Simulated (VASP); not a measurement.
# Ag (I4/mmm) in VASP: a series of runs, part 2 of 2

VASP 6.6.1. Earlier steps stand in the parts before.

### 4 Single point, PBEsol (strain +0.025 along x and y, +0.050 along z)

INCAR

```
ALGO     = Fast           # electronic algorithm
EDIFF    = 1E-6           # SCF threshold, eV
ENCUT    = 520            # plane-wave cutoff, eV
GGA      = PS             # functional
ISIF     = 2              # what is computed and relaxed
ISMEAR   = 0              # smearing method
LASPH    = True           # aspherical terms in the spheres
LCHARG   = True           # write CHGCAR
LELF     = True           # ELF
LREAL    = False          # projectors in reciprocal space
LVHAR    = True         
LWAVE    = False          # write WAVECAR
NBANDS   = 12             # bands
NELM     = 80             # most SCF steps
PREC     = Accurate       # precision mode
SIGMA    = 0.15           # smearing width, eV
```

KPOINTS

```
k-points
0
Gamma
  26 26 26
```

POSCAR

```
Ag
1.0
   -1.6528712605      1.6528712605      1.6931851937
    1.6528712605     -1.6528712605      1.6931851937
    1.6528712605      1.6528712605     -1.6931851937
Ag
1
Direct
    0.0000000000      0.0000000000      0.0000000000
```

Potentials or basis: VASP PAW PBE potentials, release 64 (Ag).

The run is started by

```
cat potpaw_PBE.64/Ag/POTCAR > POTCAR
mpirun -np 1 vasp_std > vasp.out
```

OUTCAR:

```text
EDIFF = 1E-6
   ENCUT = 520
   GGA = PS
   ISIF = 2
   ISMEAR = 0
   LASPH = True
   LREAL = False
   NELM = 80
   PREC = Accurate

 ion  position               nearest neighbor table
   1  0.000  0.000  0.000-

  LATTYP: Found a body centered tetragonal cell.
 ALAT       =     3.3057425210
 C/A-ratio  =     1.0243902439

  Lattice vectors:

 A1 = (  -1.6528712605,   1.6528712605,   1.6931851937)
 A2 = (   1.6528712605,  -1.6528712605,   1.6931851937)
 A3 = (   1.6528712605,   1.6528712605,  -1.6931851937)

Analysis of symmetry for initial positions (statically):
=====================================================================
 Subroutine PRICEL returns:
 Original cell was already a primitive cell.

 Routine SETGRP: Setting up the symmetry group for a
 body centered tetragonal supercell.

 Subroutine GETGRP returns: Found 16 space group operations
 (whereof 16 operations were pure point group operations)
 out of a pool of 16 trial point group operations.

The static configuration has the point symmetry D_4h.

Analysis of symmetry for dynamics (positions and initial velocities):
[... 169 lines left out ...]
      2       2.5242      2.00000
      3       2.5242      2.00000
      4       2.6200      2.00000
      5       3.6769      2.00000
      6       3.7825      2.00000
      7      24.5287      0.00000
      8      24.9101      0.00000
      9      24.9101      0.00000
     10      29.4672      0.00000
     11      30.0744      0.00000
     12      30.1072      0.00000
[... 331 lines left out ...]
 k-point    24 :       0.3846    0.0385   -0.0000
  band No.  band energies     occupation
      1       1.3354      2.00000
      2       1.9706      2.00000
      3       3.6020      2.00000
      4       3.7826      2.00000
      5       4.3118      2.00000
      6       5.7936      2.00000
      7      12.7712      0.00000
      8      20.4892      0.00000
      9      21.3910      0.00000
     10      26.2930      0.00000
     11      27.4790      0.00000
     12      31.0452      0.00000

 [... further k-points ...]

------------------------ aborting loop because EDIFF is reached ----------------------------------------

  FORCE on cell =-STRESS in cart. coord.  units (eV):
  Direction    XX          YY          ZZ          XY          YZ          ZX
  --------------------------------------------------------------------------------------
  -------------------------------------------------------------------------------------
  Total       -1.0055371     -1.0055371     -0.9619781      0.0000000      0.0000000      0.0000000
  in kB      -87.0695254    -87.0695254    -83.2977496      0.0000000      0.0000000      0.0000000
  external PRESSURE =     -85.8122668 kB  Pullay stress =       0.0000000 kB

 VOLUME and BASIS-vectors are now :
 -----------------------------------------------------------------------------
  energy-cutoff  :      520.00
  volume of cell :       18.50
      direct lattice vectors                 reciprocal lattice vectors
    -1.652871260  1.652871260  1.693185194     0.000000000  0.302503898  0.295301425
     1.652871260 -1.652871260  1.693185194     0.302503898  0.000000000  0.295301425
     1.652871260  1.652871260 -1.693185194     0.302503898  0.302503898  0.000000000

 POSITION                                       TOTAL-FORCE (eV/Angst)
 -----------------------------------------------------------------------------------
      0.00000      0.00000      0.00000        -0.000000     -0.000000      0.000000
 -----------------------------------------------------------------------------------
    total drift:                                0.000000      0.000000      0.000000

  FREE ENERGIE OF THE ION-ELECTRON SYSTEM (eV)
  ---------------------------------------------------
  free  energy   TOTEN  =        -3.2211680639 eV

  energy  without entropy=       -3.2171411631  energy(sigma->0) =       -3.21915461
```

stdout:

```text
POSCAR found type information on POSCAR Ag
 POSCAR found :  1 types and       1 ions
 scaLAPACK will be used
 -----------------------------------------------------------------------------
|                                                                             |
|                                                                             |
|     You enforced a specific xc type in the INCAR file but a different       |
|     I HOPE YOU KNOW WHAT YOU ARE DOING!                                     |
|                                                                             |
 -----------------------------------------------------------------------------

 LDA part: xc-table for (Slater+PW92), standard interpolation
 POSCAR, INCAR and KPOINTS ok, starting setup
 FFT: planning ... GRIDC
 FFT: planning ... GRID_SOFT
 FFT: planning ... GRID
 WAVECAR not read
 entering main loop
```

Wall time 70 s (1 thread of Intel Xeon 6975P-C (Granite Rapids), shared host); peak memory 0.38 GiB.

Results:

```
Free energy            : -3.2212 eV
Pressure               : -8.6 GPa
Band gap on the k mesh : zero (an odd number of electrons rules out a gap without spin polarisation)
```

Levels at points of the mesh, in eV from the Fermi level:
```csv
k point,band 3,band 4,band 5,band 6,band 7,band 8,band 9,band 10
"(0.00, 0.00, 0.00)",-4.63,-4.54,-3.48,-3.37,17.37,17.75,17.75,22.31
"(0.50, 0.00, 0.00)",-3.53,-3.32,-2.55,0.02,3.60,13.12,13.88,19.11
"(0.50, 0.50, 0.00)",-3.40,-3.29,-2.53,0.15,3.83,12.74,13.36,18.71
"(0.50, 0.50, 0.50)",-2.78,-2.75,-2.75,6.17,6.83,6.83,11.53,12.72
```

Caveat: the cell differs from its parent crystal (strain +0.025 along x and y, +0.050 along z); the cell stands under tension; the PAW data sets were made with another functional, which shifts forces and pressure a little.

### 5 Single point, PBEsol (strain +0.050 along x and y, +0.025 along z)

INCAR

```
PREC = Accurate ; ENCUT = 520
EDIFF = 1E-7 ; ISMEAR = 0
SIGMA = 0.15 ; LREAL = False
LASPH = True ; NELM = 100
ALGO = Fast ; ISIF = 2
LWAVE = False ; LCHARG = False
GGA = PS ; NBANDS = 12
```

KPOINTS

```
regular mesh
0
Gamma
  26 26 26
```

POSCAR

```
Ag
1.0
   -1.6931851937      1.6931851937      1.6528712605
    1.6931851937     -1.6931851937      1.6528712605
    1.6931851937      1.6931851937     -1.6528712605
Ag
1
Direct
    0.0000000000      0.0000000000      0.0000000000
```

Potentials or basis: VASP PAW PBE potentials, release 64 (Ag).

The run is started by

```
cat potpaw_PBE.64/Ag/POTCAR > POTCAR
mpirun -np 1 vasp_std > vasp.out
```

OUTCAR:

```text
PREC = Accurate
   ENCUT = 520
   EDIFF = 1E-7
   ISMEAR = 0
   LREAL = False
   LASPH = True
   NELM = 100
   ISIF = 2
   GGA = PS

 ion  position               nearest neighbor table
   1  0.000  0.000  0.000-

  LATTYP: Found a body centered tetragonal cell.
 ALAT       =     3.3863703874
 C/A-ratio  =     0.9761904762

  Lattice vectors:

 A1 = (  -1.6931851937,   1.6931851937,   1.6528712605)
 A2 = (   1.6931851937,  -1.6931851937,   1.6528712605)
 A3 = (   1.6931851937,   1.6931851937,  -1.6528712605)
[... 540 lines left out ...]
     12      30.4802      0.00000

 [... further k-points ...]

------------------------ aborting loop because EDIFF is reached ----------------------------------------

  FORCE on cell =-STRESS in cart. coord.  units (eV):
  Direction    XX          YY          ZZ          XY          YZ          ZX
  --------------------------------------------------------------------------------------
  -------------------------------------------------------------------------------------
  Total       -1.1666179     -1.1666179     -1.2079489      0.0000000      0.0000000      0.0000000
  in kB      -98.6123397    -98.6123397   -102.1059835      0.0000000      0.0000000      0.0000000
  external PRESSURE =     -99.7768877 kB  Pullay stress =       0.0000000 kB

 VOLUME and BASIS-vectors are now :
 -----------------------------------------------------------------------------
  energy-cutoff  :      520.00
  volume of cell :       18.95
      direct lattice vectors                 reciprocal lattice vectors
    -1.693185194  1.693185194  1.652871260     0.000000000  0.295301425  0.302503898
     1.693185194 -1.693185194  1.652871260     0.295301425  0.000000000  0.302503898
     1.693185194  1.693185194 -1.652871260     0.295301425  0.295301425  0.000000000

 POSITION                                       TOTAL-FORCE (eV/Angst)
 -----------------------------------------------------------------------------------
      0.00000      0.00000      0.00000         0.000000     -0.000000      0.000000
 -----------------------------------------------------------------------------------
    total drift:                                0.000000      0.000000     -0.000000

  FREE ENERGIE OF THE ION-ELECTRON SYSTEM (eV)
  ---------------------------------------------------
  free  energy   TOTEN  =        -3.1950921978 eV

  energy  without entropy=       -3.1913273589  energy(sigma->0) =       -3.19320978
```

OSZICAR:

```text
N       E                     dE             d eps       ncg     rms          rms(c)
DAV:   1     0.504809324360E+02    0.50481E+02   -0.53916E+03 32360   0.814E+02
DAV:   2    -0.270295180852E+01   -0.53184E+02   -0.50189E+02 37184   0.188E+02
DAV:   3    -0.349937864808E+01   -0.79643E+00   -0.79599E+00 36992   0.245E+01
DAV:   4    -0.350181583542E+01   -0.24372E-02   -0.24371E-02 36060   0.142E+00
DAV:   5    -0.350183647508E+01   -0.20640E-04   -0.20640E-04 36604   0.118E-01    0.431E+00
RMM:   6    -0.320324153470E+01    0.29859E+00   -0.51522E-01 32028   0.638E+00    0.266E+00
RMM:   7    -0.319801152815E+01    0.52300E-02   -0.75238E-03 35698   0.973E-01    0.161E+00
RMM:   8    -0.319509949980E+01    0.29120E-02   -0.50337E-04 36636   0.234E-01    0.160E-01
RMM:   9    -0.319509207604E+01    0.74238E-05   -0.69392E-05 37962   0.708E-02    0.442E-02
RMM:  10    -0.319509164982E+01    0.42622E-06   -0.13167E-05 38116   0.293E-02    0.107E-02
RMM:  11    -0.319509216051E+01   -0.51069E-06   -0.35422E-06 37355   0.122E-02    0.486E-03
RMM:  12    -0.319509219777E+01   -0.37262E-07   -0.41542E-07 32498   0.420E-03
   1 F= -.31950922E+01 E0= -.31932098E+01  d E =-.376484E-02
```

It took 80 s on 1 thread of Intel Xeon 6975P-C (Granite Rapids), shared host; peak memory 0.39 GiB.

What came out:

- Free energy: -3.1951 eV
- Pressure: -10.0 GPa
- Band gap on the k mesh: zero (an odd number of electrons rules out a gap without spin polarisation)

Stress tensor (GPa, compression positive):
```
 -9.86   0.00   0.00
  0.00  -9.86   0.00
  0.00   0.00 -10.21
```

Caveat: the cell differs from its parent crystal (strain +0.050 along x and y, +0.025 along z); the cell stands under tension; the PAW data sets were made with another functional, which shifts forces and pressure a little.

### 6 Summary

```tsv
cell	further INCAR settings	gap on the mesh (eV)	pressure (GPa)
a = 2.840 Å, angles 108.8, 108.8, 110.8°, 1 atom	ALGO = Fast; EDIFF = 1e-06; NBANDS = 12	none	-5.0
a = 2.887 Å, angles 108.2, 108.2, 112.1°, 1 atom	ALGO = Fast; EDIFF = 1e-06; NBANDS = 12	none	-8.6
a = 2.886 Å, angles 110.1, 110.1, 108.2°, 1 atom	ALGO = Fast; EDIFF = 1e-06; NBANDS = 12	none	-8.6
a = 2.910 Å, angles 108.8, 108.8, 110.8°, 1 atom	ALGO = Fast; EDIFF = 1e-07; NBANDS = 12	none	-10.0
```

Alike in all rows: task single point; level PBEsol; potentials or basis VASP PAW PBE potentials, release 64 (Ag); no spin polarisation; k mesh 26 × 26 × 26; cutoff (eV) 520; smearing gaussian 0.15 eV.

Caveats: the cell stands under tension; the PAW data sets were made with another functional, which shifts forces and pressure a little.

Absolute energies hang on the potentials; compare differences alone.
